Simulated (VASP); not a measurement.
A run of VASP 6.6.1 is set up as follows.

Contents of INCAR:

```
SYSTEM = CdGaH5
PREC = Accurate
ENCUT = 520
EDIFF = 1E-7
ISMEAR = -1
SIGMA = 0.03
LREAL = .FALSE.
LASPH = .TRUE.
NELM = 60
ALGO = Normal
ISIF = 2
LWAVE = .FALSE.
LCHARG = .FALSE.
GGA = PS
NBANDS = 24
```

KPOINTS

```
regular mesh
0
G
  6 6 4
  0 0 0
```

Contents of POSCAR:

```
CdGaH5
1.0
    3.0732410120      0.0000000000      0.0000000000
    0.0000000000      3.0732410120      0.0000000000
    0.0000000000      0.0000000000      5.9782378232
Cd Ga H
1 1 5
Direct
    0.0000000000      0.0000000000      0.5000000000
    0.5000000000      0.5000000000      0.0000000000
    0.0000000000      0.0000000000      0.0000000000
    0.5000000000      0.0000000000      0.7322227087
    0.0000000000      0.5000000000      0.7322227087
    0.5000000000      0.0000000000      0.2677772913
    0.0000000000      0.5000000000      0.2677772913
```

Potentials or basis: VASP PAW PBE potentials, release 64 (Cd, Ga_d, H).

Launch:

```bash
$ cat potpaw_PBE.64/Cd/POTCAR potpaw_PBE.64/Ga_d/POTCAR potpaw_PBE.64/H/POTCAR > POTCAR
$ mpirun -np 1 vasp_std > vasp.out
```

(1) Predict the largest force.

(2) What does it give for the band gap on the k mesh?

(3) Estimate the pressure.

Results:

(1) 0.017 eV/Å.

(2) zero (bands 15 and 16 overlap by 4.40 eV).

(3) 0.3 GPa.

Caveat: the PAW data sets were made with another functional, which shifts forces and pressure a little.

Time and hardware: the PBEsol single point behind this (7 atoms in its input) took 34 s on one MPI rank of Intel Xeon Platinum 8488C (Sapphire Rapids). The host was shared, so the time is rough.
